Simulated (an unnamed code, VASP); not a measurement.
One calculation of H3CCl, two programs

```xyz
30
Lattice="8.9528 0.0000 0.0000 0.0000 8.9528 0.0000 0.0000 0.0000 8.9528" Properties=species:S:1:pos:R:3 pbc="T T T"
C     1.3773    5.3132    2.4183
C     6.9610    2.1388    8.0645
C     0.3291    4.0005    4.8299
C     8.1537    8.7314    6.2057
C     4.9852    8.1717    7.5125
C     7.0428    5.2896    7.4927
Cl    0.3764    3.9412    1.8938
Cl    6.4562    2.1911    9.7678
Cl    0.7182    3.3410    6.4339
Cl    8.6534    8.7968    4.5013
Cl    4.2032    8.2459    9.1069
Cl    6.6101    5.2074    9.2146
H     0.7254    6.1272    2.7287
H     2.0008    4.9968    3.2520
H     2.0018    5.6327    1.5864
H     7.5703    3.0144    7.8500
H     7.5388    1.2324    7.8953
H     6.0744    2.1384    7.4336
H     0.0285    5.0406    4.9395
H     1.2116    3.9326    4.1970
H    -0.4844    3.4212    4.3980
H     7.1983    9.2409    6.3132
H     8.0561    7.6898    6.5051
H     8.9092    9.2245    6.8141
H     5.8274    8.8605    7.5001
H     5.3325    7.1556    7.3368
H     4.2613    8.4547    6.7510
H     7.0665    6.3328    7.1842
H     8.0228    4.8377    7.3531
H     6.2970    4.7472    6.9151
```

Alike in both runs: task relaxation of the atoms; functional PBE; k mesh 1 × 1 × 1; occupations fermi-dirac, width 0.02 eV; no spin polarisation.

|  | VASP | unnamed code |
| --- | --- | --- |
| version | VASP 6.6.1 | unnamed code |
| potentials or method | VASP PAW PBE potentials, release 64 (C, Cl, H) | scalar-relativistic, plane waves, PAW |
| plane-wave cutoff (eV) | 520 | 420 |
| valence electrons in the cell | 84 | 84 |

|  | VASP | unnamed code | unnamed code less VASP |
| --- | --- | --- | --- |
| gap on the k mesh at the Fermi level, each at its own relaxed structure (eV) | 5.14 | 5.18 | +0.034 |

The unnamed code's warnings: xc potential rough in thin density.

Time and hardware:

- unnamed code: 27 s of wall time on 1 thread of an Arm Neoverse V1, started by `dft run input.yaml --threads 1 --pin off --max-ram 3072MiB --backend cpu --events-out ev --progress --plain --runs-dir out`.

Each run was timed once on a shared host, so it is rough. The unnamed code's time covers its whole relaxation, of 6 steps. The unnamed code was a development build. These times show the scale of the cost.
